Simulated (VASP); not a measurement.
# ZnCu2SnSe4 (P1) in VASP: single point with PBEsol

Aim: the single point of ZnCu2SnSe4 with PBEsol.

Program: VASP 6.6.1. These are calculated values, not measurements. Logs are shortened: lines on timing, memory, paths and dates and some standing lists are left out, and cuts for length are marked.

**1. The cell of the first run**

The typed cell holds 8 atoms: a = 6.932 Å, b = 6.932 Å, c = 6.932 Å, α = 131.81°, β = 131.83°, γ = 70.51°.

**2. Single point, PBEsol**

INCAR

```
PREC = Accurate ; ENCUT = 520
EDIFF = 1E-6 ; ISMEAR = -1
SIGMA = 0.05 ; LREAL = False
LASPH = True ; NELM = 80
ALGO = Normal ; ISIF = 2
LWAVE = False ; LCHARG = False
GGA = PS ; NBANDS = 46
```

KPOINTS

```
Automatic mesh
0
Gamma
  4 4 4
```

POSCAR

```
ZnCu2SnSe4
1.0
   -2.8297564452      2.8292370510      5.6607473062
    2.8299719672     -2.8290242368      5.6608523051
    2.8297713848      2.8290282369     -5.6607266229
Cu Zn Sn Se
2 1 1 4
Direct
    0.0048636592      0.0076776233      0.0027448106
    0.7550771749      0.2574023216      0.5027882239
    0.2550494260      0.7574275357      0.5026372286
    0.5048680778      0.5075271367      0.0026538206
    0.1031199870      0.6377952127      0.9925583601
    0.3748035463      0.3672120615      0.4707649418
    0.6452240455      0.1159157999      0.0128364421
    0.8966856923      0.9091017013      0.5346122476
```

Potentials or basis: VASP PAW PBE potentials, release 64 (Cu, Zn, Sn_d, Se).

Command:

```
cat potpaw_PBE.64/Cu/POTCAR potpaw_PBE.64/Zn/POTCAR potpaw_PBE.64/Sn_d/POTCAR potpaw_PBE.64/Se/POTCAR > POTCAR
mpirun -np 1 vasp_std > vasp.out
```

OUTCAR:

```text
PREC = Accurate
   ENCUT = 520
   EDIFF = 1E-6
   ISMEAR = -1
   LREAL = False
   LASPH = True
   NELM = 80
   ISIF = 2
   GGA = PS

 ion  position               nearest neighbor table
   1  0.005  0.008  0.003-   7 2.39   8 2.39   6 2.39   5 2.39
   2  0.755  0.257  0.503-   8 2.38   5 2.38   6 2.38   7 2.38
   3  0.255  0.757  0.503-   6 2.45   5 2.45   7 2.45   8 2.45
   4  0.505  0.508  0.003-   6 2.59   5 2.59   8 2.59   7 2.59
   5  0.103  0.638  0.993-   2 2.38   1 2.39   3 2.45   4 2.59
   6  0.375  0.367  0.471-   2 2.38   1 2.39   3 2.45   4 2.59
   7  0.645  0.116  0.013-   2 2.38   1 2.39   3 2.45   4 2.59
   8  0.897  0.909  0.535-   2 2.38   1 2.39   3 2.45   4 2.59

  LATTYP: Found a base centered monoclinic cell.
 ALAT       =    20.4072784796
 B/A-ratio  =     0.2772670199
 C/A-ratio  =     0.2773394482
 COS(beta)  =    -0.8319954640

  Lattice vectors:

 A1 = (  -8.4894997972,   2.8292330509,   5.6606216240)
 A2 = (  -8.4895147368,  -2.8290322370,   5.6606009407)
 A3 = (   5.6597433520,   0.0000040001,   0.0001256822)

Analysis of symmetry for initial positions (statically):
=====================================================================
 Subroutine PRICEL returns:
 Original cell was already a primitive cell.

 Routine SETGRP: Setting up the symmetry group for a
 base centered monoclinic supercell.

 Subroutine GETGRP returns: Found  1 space group operations
 (whereof  1 operations were pure point group operations)
 out of a pool of  4 trial point group operations.

The static configuration has the point symmetry C_1 .

Analysis of symmetry for dynamics (positions and initial velocities):
=====================================================================
 Subroutine PRICEL returns:
 Original cell was already a primitive cell.

 Routine SETGRP: Setting up the symmetry group for a
 base centered monoclinic supercell.

 Subroutine GETGRP returns: Found  1 space group operations
 (whereof  1 operations were pure point group operations)
 out of a pool of  4 trial point group operations.

The dynamic configuration has the point symmetry C_1 .

 Subroutine INISYM returns: Found  1 space group operations
 (whereof  1 operations are pure point group operations),
 and found     1 'primitive' translations

----------------------------------------------------------------------------------------

                                     Primitive cell

  volume of cell :     181.2833

  direct lattice vectors                    reciprocal lattice vectors
    -2.829756445  2.829237051  5.660747306    -0.000002086  0.176732288  0.088323419
     2.829971967 -2.829024237  5.660852305     0.176684496 -0.000000789  0.088323378
     2.829771385  2.829028237 -5.660726623     0.176686332  0.176732145 -0.000006686

  length of vectors
     6.932255325  6.932342193  6.932159314     0.197573602  0.197530833  0.249904604

  position of ions in fractional coordinates (direct lattice)
     0.004863659  0.007677623  0.002744811
     0.755077175  0.257402322  0.502788224
     0.255049426  0.757427536  0.502637229
     0.504868078  0.507527137  0.002653821
     0.103119987  0.637795213  0.992558360
     0.374803546  0.367212061  0.470764942
     0.645224046  0.115915800  0.012836442
     0.896685692  0.909101701  0.534612248

  ion indices of the primitive-cell ions
   primitive index   ion index
                 1           1
                 2           2
                 3           3
                 4           4
                 5           5
                 6           6
                 7           7
                 8           8

----------------------------------------------------------------------------------------

 KPOINTS: Automatic mesh

Automatic generation of k-mesh.
 Grid dimensions read from file:
 generate k-points for:    4    4    4

 Generating k-lattice:

  Cartesian coordinates                     Fractional coordinates (reciprocal lattice)
    -0.000000522  0.044183072  0.022080855     0.250000000  0.000000000 -0.000000000
     0.044171124 -0.000000197  0.022080844     0.000000000  0.250000000  0.000000000
     0.044171583  0.044183036 -0.000001671     0.000000000 -0.000000000  0.250000000

  Length of vectors
     0.049393400  0.049382708  0.062476151

  Shift w.r.t. Gamma in fractional coordinates (k-lattice)
     0.000000000  0.000000000  0.000000000

 Subroutine IBZKPT returns following result:
 ===========================================

 Found     36 irreducible k-points:

 Following reciprocal coordinates:
            Coordinates               Weight
  0.000000  0.000000  0.000000      1.000000
  0.250000  0.000000  0.000000      2.000000
 -0.000000  0.250000 -0.250000      2.000000
  0.500000  0.000000  0.000000      1.000000
  0.000000  0.500000  0.500000      1.000000
  0.000000  0.250000  0.000000      2.000000
[... 16 lines left out ...]
  0.000000  0.250000  0.250000      2.000000
  0.250000 -0.000000  0.500000      2.000000
 [... further k-points ...]
   k-points           NKPTS =     36   k-points in BZ     NKDIM =     36   number of bands    NBANDS=     46
   number of dos      NEDOS =    301   number of ions     NIONS =      8
   total plane-waves  NPLWV = 157464
   dimension x,y,z NGX =    54 NGY =   54 NGZ =   54
   dimension x,y,z NGXF=   108 NGYF=  108 NGZF=  108
   ions per type =               2   1   1   4
   NGX,Y,Z   is equivalent  to a cutoff of  12.95, 12.95, 12.95 a.u.
   NGXF,Y,Z  is equivalent  to a cutoff of  25.90, 25.90, 25.90 a.u.
 SYSTEM =  unknown system
   PREC   = accura    normal or accurate (medium, high low for compatibility)
   ISTART =      0    job   : 0-new  1-cont  2-samecut
   ICHARG =      2    charge: 1-file 2-atom 10-const
   ISPIN  =      1    spin polarized calculation?
   LNONCOLLINEAR =      F non collinear calculations
   LSORBIT =      F    spin-orbit coupling
   LASPH  =      T    aspherical Exc in radial PAW
   ENCUT  =  520.0 eV  38.22 Ry    6.18 a.u.  12.89 12.89 12.89*2*pi/ulx,y,z
   NELM   =     80;   NELMIN=  2; NELMDL= -5     # of ELM steps
   EDIFF  = 0.1E-05   stopping-criterion for ELM
   LREAL  =      F    real-space projection
   EDIFFG = 0.1E-04   stopping-criterion for IOM
   NSW    =      0    number of steps for IOM
   IBRION =     -1    ionic relax: 0-MD 1-quasi-New 2-CG
   NFREE  =      0    steps in history (QN), initial steepest desc. (CG)
   ISIF   =      2    stress and relaxation
   ISYM   =      2    0-nonsym 1-usesym 2-fastsym
   POTIM  = 0.5000    time-step for ionic-motion
   TEBEG  =    0.0;   TEEND  =   0.0 temperature during run
   PSTRESS=    0.0 pullay stress
   NELECT =      72.0000    total number of electrons
   NUPDOWN=      -1.0000    fix difference up-down
   EMIN   =  10.00;   EMAX   =-10.00  energy-range for DOS
   EFERMI =   0.00;   METHOD = LEGACY
   ISMEAR =    -1;   SIGMA  =   0.05  broadening in eV -4-tet -1-fermi 0-gaus
   EFERMI_NEDOS =   21; number of points for ismear=-14 and -15
   IALGO  =     38    algorithm
   IMIX   =      4    mixing-type and parameters
     AMIX     =   0.40;   BMIX     =  1.00
     AMIX_MAG =   1.60;   BMIX_MAG =  1.00
  volume/ion in A,a.u.               =      22.66       152.92
  Fermi-wavevector in a.u.,A,eV,Ry     =   1.203371  2.274042 19.702637  1.448103
  Thomas-Fermi vector in A             =   2.339127
   LORBIT       =      0    0 simple, 1 ext, 2 COOP (PROOUT), +10 PAW based schemes
   GGA     = PS    functional components
   LHFCALC =     F    Hartree Fock is set to
   AEXX    =    0.0000 exact exchange contribution
   IVDW    =     0    specifies the selected vdW correction
   LEPSILON=     F    determine dielectric tensor
   LRPA    =     F    only Hartree local field effects (RPA)
 non-spin polarized calculation
  energy-cutoff  :      520.00
  volume of cell :      181.28
 maximum number of plane-waves:      4954
 NGX is ok and might be reduce to    54

 number of electron      71.9999994 magnetization

 Free energy of the ion-electron system (eV)
  ---------------------------------------------------
  ext. energy  EPLUGINS =         0.00000000
  ---------------------------------------------------
  free energy    TOTEN  =       -32.78963714 eV

  energy without entropy =      -32.78447669  energy(sigma->0) =      -32.78705692

 E-fermi :   4.0223     XC(G=0):  -9.7505

 val. band max:        4.0075184075   @ k =   0.0000   0.0000   0.0000
 cond. band min:       4.1245568626   @ k =   0.5000   0.5000   0.0000
 fundamental gap:      0.1170384551
 Fermi energy:         4.0222542180

 k-point     1 :       0.0000    0.0000    0.0000
  band No.  band energies     occupation
      1     -18.1306      2.00000
      2     -18.1272      2.00000
      3     -18.1271      2.00000
      4     -18.0733      2.00000
      5     -18.0698      2.00000
      6     -10.4585      2.00000
[... 38 lines left out ...]
     45       9.0207      0.00000
     46       9.5806      0.00000

 k-point     2 :       0.2500    0.0000    0.0000
  band No.  band energies     occupation
      1     -18.1307      2.00000
      2     -18.1273      2.00000
      3     -18.1271      2.00000
      4     -18.0731      2.00000
      5     -18.0697      2.00000
      6     -10.2719      2.00000
[... 38 lines left out ...]
     45       9.0872      0.00000
     46       9.7359      0.00000

 k-point     3 :      -0.0000    0.2500   -0.2500
  band No.  band energies     occupation
      1     -18.1307      2.00000
      2     -18.1273      2.00000
      3     -18.1271      2.00000
      4     -18.0731      2.00000
      5     -18.0697      2.00000
      6     -10.2719      2.00000
[... 1018 lines left out ...]
     45       9.5934      0.00000
     46       9.9466      0.00000

 k-point    24 :       0.2500   -0.0000    0.5000
  band No.  band energies     occupation
      1     -18.1311      2.00000
      2     -18.1274      2.00000
      3     -18.1273      2.00000
      4     -18.0728      2.00000
      5     -18.0696      2.00000
      6      -9.8260      2.00000
[... 38 lines left out ...]
     45       9.5942      0.00000
     46       9.9458      0.00000

 [... further k-points ...]

------------------------ aborting loop because EDIFF is reached ----------------------------------------

  FORCE on cell =-STRESS in cart. coord.  units (eV):
  Direction    XX          YY          ZZ          XY          YZ          ZX
  --------------------------------------------------------------------------------------
  -------------------------------------------------------------------------------------
  Total        0.2492672      0.2568806      0.2501599     -0.0009653     -0.0015342     -0.0025034
  in kB        2.2030175      2.2703045      2.2109070     -0.0085314     -0.0135594     -0.0221248
  external PRESSURE =       2.2280763 kB  Pullay stress =       0.0000000 kB

 VOLUME and BASIS-vectors are now :
 -----------------------------------------------------------------------------
  energy-cutoff  :      520.00
  volume of cell :      181.28
      direct lattice vectors                 reciprocal lattice vectors
    -2.829756445  2.829237051  5.660747306    -0.000002086  0.176732288  0.088323419
     2.829971967 -2.829024237  5.660852305     0.176684496 -0.000000789  0.088323378
     2.829771385  2.829028237 -5.660726623     0.176686332  0.176732145 -0.000006686

 POSITION                                       TOTAL-FORCE (eV/Angst)
 -----------------------------------------------------------------------------------
      0.01573     -0.00019      0.05546        -0.000970      0.001133      0.000175
      0.01453      2.83050      2.88527         0.000131     -0.000652      0.000393
      2.84412      0.00079      2.88616         0.001932     -0.000594     -0.000272
      0.01514      0.00009      5.71594         0.000287      0.000546      0.000357
      4.32185      1.29539     -1.42440        -0.008352      0.016536      0.007327
      1.31075      1.35336      1.53553         0.014460      0.007844     -0.007873
     -1.46146      1.53388      4.23597         0.007605     -0.016343      0.006219
      1.54816      1.47750      7.19591        -0.015092     -0.008469     -0.006327
 -----------------------------------------------------------------------------------
    total drift:                                0.001197      0.000083      0.000148

  FREE ENERGIE OF THE ION-ELECTRON SYSTEM (eV)
  ---------------------------------------------------
  free  energy   TOTEN  =       -32.7896371450 eV

  energy  without entropy=      -32.7844766865  energy(sigma->0) =      -32.78705692
```

Run time: 13 min. Hardware: 1 thread of Intel Xeon (Emerald Rapids), shared host; peak memory 0.6 GiB.

Results:

```yaml
Free_energy: -32.7896 eV
Pressure: 0.2 GPa
Largest_force: 0.020 eV/Å
Band_gap_on_the_k_mesh: 0.02 eV
```

Forces in eV/Å, atoms in the order of the input:
```
Cu  -0.001  0.001  0.000
Cu   0.000 -0.001  0.000
Zn   0.002 -0.001  0.000
Sn   0.000  0.001  0.000
Se  -0.008  0.017  0.007
Se   0.014  0.008 -0.008
Se   0.008 -0.016  0.006
Se  -0.015 -0.008 -0.006
```

Caveat: the smearing spreads over this small gap; semilocal functionals underestimate gaps, and a narrow one can read as zero; the PAW data sets were made with another functional, which shifts forces and pressure a little; spin-orbit coupling is left out, which moves the levels of the heavy elements.

The gap in the log of VASP goes by the Fermi energy; the results here count the filled bands.